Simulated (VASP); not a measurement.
# Ge2Sb2Te5 (P-3m1) in VASP: a series of runs

Runs on Ge2Sb2Te5. Level: PBE. Tasks: single point.

Everything below comes from runs of VASP 6.6.1. Logs are shortened: lines on timing, memory, paths and dates and some standing lists are left out, and cuts for length are marked.

**1. The cell of the first run**

The structure is trigonal, space group P-3m1 (No. 164). The conventional cell has a = 4.194 Å, b = 4.194 Å, c = 17.787 Å, α = 90.00°, β = 90.00°, γ = 120.00°. Ge (site symmetry 3m) has 3 Te at 2.83 Å and 3 Ge at 3.13 Å within 3.7 Å. Within 3.9 Å of Sb (site symmetry 3m) lie 6 Te at 2.98 to 3.14 Å. Te (site symmetry -3m) has 6 Sb at 3.14 Å and 6 Te at 4.19 Å within 4.2 Å. Within 3.9 Å of Te (site symmetry 3m) lie 3 Sb at 2.98 Å and 3 Te at 3.63 Å. Te (site symmetry 3m) has 3 Ge at 2.83 Å and 3 Te at 3.63 Å within 3.7 Å.

**2. Single point, PBE**

The input, INCAR:

```
SYSTEM = Ge2Sb2Te5
ALGO = Normal ; EDIFF = 1E-6
ENCUT = 500 ; GGA = PE
GGA_COMPAT = .False. ; ISIF = 2
ISMEAR = 0 ; LASPH = .True.
LCHARG = .False. ; LREAL = .False.
LWAVE = .False. ; NBANDS = 44
NELM = 120 ; PREC = Accurate
SIGMA = 0.05
```

The input, KPOINTS:

```
k-points
0
Gamma
  10 10 2
  0 0 0
```

The input, POSCAR:

```
Ge2Sb2Te5
1.0
    4.1938367911      0.0000000000      0.0000000000
   -2.0969183955      3.6319692004      0.0000000000
    0.0000000000      0.0000000000     17.7871256588
Ge Sb Te
2 2 5
Direct
    0.3333333333      0.6666666667      0.4443836701
    0.6666666667      0.3333333333      0.5556163299
    0.3333333333      0.6666666667      0.1120931408
    0.6666666667      0.3333333333      0.8879068592
    0.0000000000      0.0000000000      0.0000000000
    0.3333333333      0.6666666667      0.7900866460
    0.6666666667      0.3333333333      0.2099133540
    0.0000000000      0.0000000000      0.3622484120
    0.0000000000      0.0000000000      0.6377515880
```

Potentials or basis: VASP PAW PBE potentials, release 64 (Ge_d, Sb, Te).

Run with:

```bash
$ cat potpaw_PBE.64/Ge_d/POTCAR potpaw_PBE.64/Sb/POTCAR potpaw_PBE.64/Te/POTCAR > POTCAR
$ mpirun -np 1 vasp_std > vasp.out
```

OUTCAR:

```text
SYSTEM = Ge2Sb2Te5
   EDIFF = 1E-6
   ENCUT = 500
   GGA = PE
   ISIF = 2
   ISMEAR = 0
   LASPH = .True.
   LREAL = .False.
   NELM = 120
   PREC = Accurate

 ion  position               nearest neighbor table
   1  0.333  0.667  0.444-   8 2.83   8 2.83   8 2.83
   2  0.667  0.333  0.556-   9 2.83   9 2.83   9 2.83
   3  0.333  0.667  0.112-   7 2.98   7 2.98   7 2.98   5 3.14   5 3.14   5 3.14
   4  0.667  0.333  0.888-   6 2.98   6 2.98   6 2.98   5 3.14   5 3.14   5 3.14
   5  0.000  0.000  0.000-   3 3.14   4 3.14   3 3.14   4 3.14   4 3.14   3 3.14
   6  0.333  0.667  0.790-   4 2.98   4 2.98   4 2.98   9 3.63   9 3.63   9 3.63
   7  0.667  0.333  0.210-   3 2.98   3 2.98   3 2.98   8 3.63   8 3.63   8 3.63
   8  0.000  0.000  0.362-   1 2.83   1 2.83   1 2.83   7 3.63   7 3.63   7 3.63
   9  0.000  0.000  0.638-   2 2.83   2 2.83   2 2.83   6 3.63   6 3.63   6 3.63

  LATTYP: Found a hexagonal cell.
 ALAT       =     4.1938367911
 C/A-ratio  =     4.2412536646

  Lattice vectors:

 A1 = (   4.1938367911,   0.0000000000,   0.0000000000)
 A2 = (  -2.0969183955,   3.6319692004,   0.0000000000)
 A3 = (   0.0000000000,   0.0000000000,  17.7871256588)

Analysis of symmetry for initial positions (statically):
=====================================================================
 Subroutine PRICEL returns:
 Original cell was already a primitive cell.

 Routine SETGRP: Setting up the symmetry group for a
 hexagonal supercell.

 Subroutine GETGRP returns: Found 12 space group operations
 (whereof 12 operations were pure point group operations)
 out of a pool of 24 trial point group operations.

The static configuration has the point symmetry D_3d.

Analysis of symmetry for dynamics (positions and initial velocities):
=====================================================================
 Subroutine PRICEL returns:
 Original cell was already a primitive cell.

 Routine SETGRP: Setting up the symmetry group for a
 hexagonal supercell.

 Subroutine GETGRP returns: Found 12 space group operations
 (whereof 12 operations were pure point group operations)
 out of a pool of 24 trial point group operations.

The dynamic configuration has the point symmetry D_3d.

 Subroutine INISYM returns: Found 12 space group operations
 (whereof 12 operations are pure point group operations),
 and found     1 'primitive' translations

[... 107 lines left out ...]
   NELM   =    120;   NELMIN=  2; NELMDL= -5     # of ELM steps
   EDIFF  = 0.1E-05   stopping-criterion for ELM
   LREAL  =      F    real-space projection
   EDIFFG = 0.1E-04   stopping-criterion for IOM
   NSW    =      0    number of steps for IOM
   IBRION =     -1    ionic relax: 0-MD 1-quasi-New 2-CG
   NFREE  =      0    steps in history (QN), initial steepest desc. (CG)
   ISIF   =      2    stress and relaxation
   ISYM   =      2    0-nonsym 1-usesym 2-fastsym
   POTIM  = 0.5000    time-step for ionic-motion
   TEBEG  =    0.0;   TEEND  =   0.0 temperature during run
   PSTRESS=    0.0 pullay stress
   NELECT =      68.0000    total number of electrons
   NUPDOWN=      -1.0000    fix difference up-down
   EMIN   =  10.00;   EMAX   =-10.00  energy-range for DOS
   EFERMI =   0.00;   METHOD = LEGACY
   ISMEAR =     0;   SIGMA  =   0.05  broadening in eV -4-tet -1-fermi 0-gaus
   EFERMI_NEDOS =   21; number of points for ismear=-14 and -15
   IALGO  =     38    algorithm
   IMIX   =      4    mixing-type and parameters
     AMIX     =   0.40;   BMIX     =  1.00
     AMIX_MAG =   1.60;   BMIX_MAG =  1.00
  volume/ion in A,a.u.               =      30.10       203.15
  Fermi-wavevector in a.u.,A,eV,Ry     =   1.032661  1.951447 14.509114  1.066390
  Thomas-Fermi vector in A             =   2.166870
   LORBIT       =      0    0 simple, 1 ext, 2 COOP (PROOUT), +10 PAW based schemes
   GGA     = PE    functional components
   LHFCALC =     F    Hartree Fock is set to
   AEXX    =    0.0000 exact exchange contribution
   IVDW    =     0    specifies the selected vdW correction
   LEPSILON=     F    determine dielectric tensor
   LRPA    =     F    only Hartree local field effects (RPA)
 non-spin polarized calculation
 Gauss-broadening in eV      SIGMA  =   0.05
  energy-cutoff  :      500.00
  volume of cell :      270.93
 maximum number of plane-waves:      6928
 NGX is ok and might be reduce to    32

 number of electron      68.0000011 magnetization

 Free energy of the ion-electron system (eV)
  ---------------------------------------------------
  ext. energy  EPLUGINS =         0.00000000
  ---------------------------------------------------
  free energy    TOTEN  =       -33.76231002 eV

  energy without entropy =      -33.76217610  energy(sigma->0) =      -33.76224306

 E-fermi :   6.4572     XC(G=0):  -9.4424

 val. band max:        6.4095569950   @ k =   0.0000   0.0000   0.0000
 cond. band min:       6.5260134347   @ k =   0.5000   0.0000   0.5000
 fundamental gap:      0.1164564396
 Fermi energy:         6.4572026859

 k-point     1 :       0.0000    0.0000    0.0000
  band No.  band energies     occupation
      1     -18.6099      2.00000
      2     -18.6099      2.00000
      3     -18.5955      2.00000
      4     -18.5955      2.00000
      5     -18.5765      2.00000
      6     -18.5737      2.00000
[... 1117 lines left out ...]
     43       9.5897      0.00000
     44       9.8527      0.00000

 [... further k-points ...]
[... 5 lines left out ...]
  --------------------------------------------------------------------------------------
  -------------------------------------------------------------------------------------
  Total        2.5753402      2.5753402      2.5136862      0.0000000      0.0000000     -0.0000000
  in kB       15.2295028     15.2295028     14.8649068      0.0000000      0.0000000     -0.0000000
  external PRESSURE =      15.1079708 kB  Pullay stress =       0.0000000 kB

 VOLUME and BASIS-vectors are now :
 -----------------------------------------------------------------------------
  energy-cutoff  :      500.00
  volume of cell :      270.93
      direct lattice vectors                 reciprocal lattice vectors
     4.193836791  0.000000000  0.000000000     0.238445140  0.137666366  0.000000000
    -2.096918395  3.631969200  0.000000000     0.000000000  0.275332731  0.000000000
     0.000000000  0.000000000 17.787125659     0.000000000  0.000000000  0.056220438

 POSITION                                       TOTAL-FORCE (eV/Angst)
 -----------------------------------------------------------------------------------
     -0.00000      2.42131      7.90431        -0.000000      0.000000      0.091338
      2.09692      1.21066      9.88282         0.000000     -0.000000     -0.091338
     -0.00000      2.42131      1.99381         0.000000     -0.000000     -0.009644
      2.09692      1.21066     15.79331        -0.000000      0.000000      0.009644
      0.00000      0.00000      0.00000        -0.000000      0.000000      0.000000
     -0.00000      2.42131     14.05337        -0.000000      0.000000     -0.042996
      2.09692      1.21066      3.73376        -0.000000     -0.000000      0.042996
      0.00000      0.00000      6.44336        -0.000000      0.000000      0.254156
      0.00000      0.00000     11.34377         0.000000     -0.000000     -0.254156
 -----------------------------------------------------------------------------------
    total drift:                               -0.000000      0.000000      0.000000

  FREE ENERGIE OF THE ION-ELECTRON SYSTEM (eV)
  ---------------------------------------------------
  free  energy   TOTEN  =       -33.7623100183 eV

  energy  without entropy=      -33.7621761042  energy(sigma->0) =      -33.76224306
```

Wall time 6.6 min (1 thread of Oxide Virtual Turin-like, shared host); peak memory 0.51 GiB.

What came out:

```yaml
Free_energy: -33.7623 eV
Pressure: 1.5 GPa
Largest_force: 0.254 eV/Å
Band_gap_on_the_k_mesh: 0.12 eV (least direct gap 0.40 eV)
```

Forces in eV/Å, atoms in the order of the input:
```
Ge   0.000  0.000  0.091
Ge   0.000  0.000 -0.091
Sb   0.000  0.000 -0.010
Sb   0.000  0.000  0.010
Te   0.000  0.000  0.000
Te   0.000  0.000 -0.043
Te   0.000  0.000  0.043
Te   0.000  0.000  0.254
Te   0.000  0.000 -0.254
```

Caveat: spin-orbit coupling is left out, which moves the levels of the heavy elements. A k mesh can miss the band edges.

**3. Single point, PBE**

The input, INCAR:

```
SYSTEM = Ge2Sb2Te5
ALGO = Normal
EDIFF = 1E-6
ENCUT = 500
GGA = PE
GGA_COMPAT = .False.
ISIF = 2
ISMEAR = 0
LASPH = .True.
LCHARG = .True.
LELF = .True.
LREAL = .False.
LVHAR = .True.
LWAVE = .False.
NBANDS = 44
NELM = 120
PREC = Accurate
SIGMA = 0.05
```

KPOINTS is that of step 2.

Changes to POSCAR since step 2:

```diff
@@ -8,6 +8,6 @@
 Direct
-    0.3333333333      0.6666666667      0.4443836701
-    0.6666666667      0.3333333333      0.5556163299
-    0.3333333333      0.6666666667      0.1120931408
-    0.6666666667      0.3333333333      0.8879068592
+    0.3333333333      0.6666666667      0.4432592613
+    0.6666666667      0.3333333333      0.5567407387
+    0.3333333333      0.6666666667      0.1132175496
+    0.6666666667      0.3333333333      0.8867824504
     0.0000000000      0.0000000000      0.0000000000
```

Potentials or basis: VASP PAW PBE potentials, release 64 (Ge_d, Sb, Te).

Run with:

```bash
$ cat potpaw_PBE.64/Ge_d/POTCAR potpaw_PBE.64/Sb/POTCAR potpaw_PBE.64/Te/POTCAR > POTCAR
$ mpirun -np 1 vasp_std > vasp.out
```

Run time: 6.9 min. Hardware: 1 thread of Oxide Virtual Turin-like, shared host; peak memory 0.5 GiB.

Results (log left out):

```yaml
Free_energy: -33.7518 eV
Pressure: 1.7 GPa
Largest_force: 0.218 eV/Å
Band_gap_on_the_k_mesh: 0.14 eV (least direct gap 0.45 eV)
```

Forces on the atoms (eV/Å):
```
Ge   0.000  0.000  0.218
Ge   0.000  0.000 -0.218
Sb   0.000  0.000 -0.207
Sb   0.000  0.000  0.207
Te   0.000  0.000  0.000
Te   0.000  0.000 -0.158
Te   0.000  0.000  0.158
Te   0.000  0.000  0.159
Te   0.000  0.000 -0.159
```

Levels at points of the mesh, in eV from the valence-band top:
| k point | band 30 | band 31 | band 32 | band 33 | band 34 | band 35 | band 36 | band 37 | band 38 | band 39 |
| --- | --- | --- | --- | --- | --- | --- | --- | --- | --- | --- |
| (0.00, 0.00, 0.00) | -1.21 | -1.16 | -1.16 | -0.28 | 0.00 | 0.45 | 0.54 | 0.54 | 0.78 | 1.09 |
| (0.50, 0.00, 0.00) | -2.47 | -1.74 | -1.53 | -1.38 | -1.14 | 0.45 | 0.67 | 0.88 | 1.19 | 1.56 |
| (0.00, 0.00, 0.50) | -1.41 | -1.16 | -1.16 | -0.15 | -0.08 | 0.44 | 0.61 | 0.61 | 0.79 | 0.94 |
| (0.50, 0.00, 0.50) | -2.46 | -2.15 | -1.99 | -1.46 | -0.60 | 0.14 | 0.93 | 1.16 | 1.28 | 1.53 |

Caveat: spin-orbit coupling is left out, which moves the levels of the heavy elements. A k mesh can miss the band edges.
